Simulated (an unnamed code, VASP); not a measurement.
**One calculation of ZnF2, two programs**

File INCAR:

```
PREC = Accurate
ENCUT = 600
EDIFF = 1E-6
ISMEAR = -1
SIGMA = 0.05
LREAL = F
LASPH = T
NELM = 120
ALGO = Normal
ISIF = 2
LWAVE = F
LCHARG = F
GGA = PS
NBANDS = 35
GGA_COMPAT = F
```

The input KPOINTS:

```
Automatic mesh
0
Gamma
  6 6 9
```

File POSCAR:

```
ZnF2
1.0
    4.7359585239      0.0000000000      0.0000000000
    0.0000000000      4.7359585239      0.0000000000
    0.0000000000      0.0000000000      3.1545542472
Zn F
2 4
Direct
    0.5000000000      0.5000000000      0.5000000000
    0.0000000000      0.0000000000      0.0000000000
    0.8024000000      0.1976000000      0.5000000000
    0.6976000000      0.6976000000      0.0000000000
    0.1976000000      0.8024000000      0.5000000000
    0.3024000000      0.3024000000      0.0000000000
```

Contents of input.yaml:

```yaml
crystal:
  lattice:
    - [4.7359585239, 0.0, 0.0]
    - [0.0, 4.7359585239, 0.0]
    - [0.0, 0.0, 3.1545542472]
  atoms:
    - { symbol: Zn, position: [0.5, 0.5, 0.5] }
    - { symbol: Zn, position: [0.0, 0.0, 0.0] }
    - { symbol: F, position: [0.8024, 0.1976, 0.5] }
    - { symbol: F, position: [0.6976, 0.6976, 0.0] }
    - { symbol: F, position: [0.1976, 0.8024, 0.5] }
    - { symbol: F, position: [0.3024, 0.3024, 0.0] }
kpoints:
  mp_grid: { grid: [6, 6, 9] }
scf:
  occupations: { method: fermi_dirac, width: 0.05 }
hamiltonian:
  xc: pbesol
  pseudopotentials: { kind: all_electron, lapw: { basis_error: 0.001 } }
output:
  forces: true
  stress: true
  eigenvalues: true
```

Change from the starting cell: volume scaled by 1.02.

Alike in both runs: task single point; functional PBEsol; k mesh 6 × 6 × 9; occupations fermi-dirac, width 0.05 eV; no spin polarisation.

|  | VASP | unnamed code |
| --- | --- | --- |
| version | VASP 6.6.1 | unnamed code |
| potentials or method | VASP PAW PBE potentials, release 64 (Zn, F), cutoff 600 eV | all-electron LAPW, scalar-relativistic |

|  | VASP | unnamed code | unnamed code less VASP |
| --- | --- | --- | --- |
| gap on the k mesh at the Fermi level (eV) | 3.29 | 3.39 | +0.101 |
| least direct gap on the mesh (eV) | 3.29 | 3.39 | +0.101 |
| pressure (GPa) | -1.6 | -2.1 | -0.52 |
| traceless stress, the component that is largest in VASP (GPa) | -0.35 | -0.53 | -0.181 |
| rms of the force components (eV/Å) | 0.041 | 0.045 | +0.0043 |

VASP's potentials were made for PBE, not for PBEsol. Atom by atom the forces differ by 0.004 eV/Å (rms over components). The unnamed code ran all-electron here, and VASP with PAW potentials.

How long it took:

- unnamed code: 25 s of wall time on 4 threads of an Intel Xeon Platinum 8375C (Ice Lake), started by `dft run input.yaml --threads 4 --pin off --max-ram 12288MiB --backend cpu --events-out ev --progress --plain --runs-dir out`.

Each time is that of a single run on a shared host, so it is rough. A run may also have computed things that aren't shown. The unnamed code was a development build. These times show the scale of the cost.
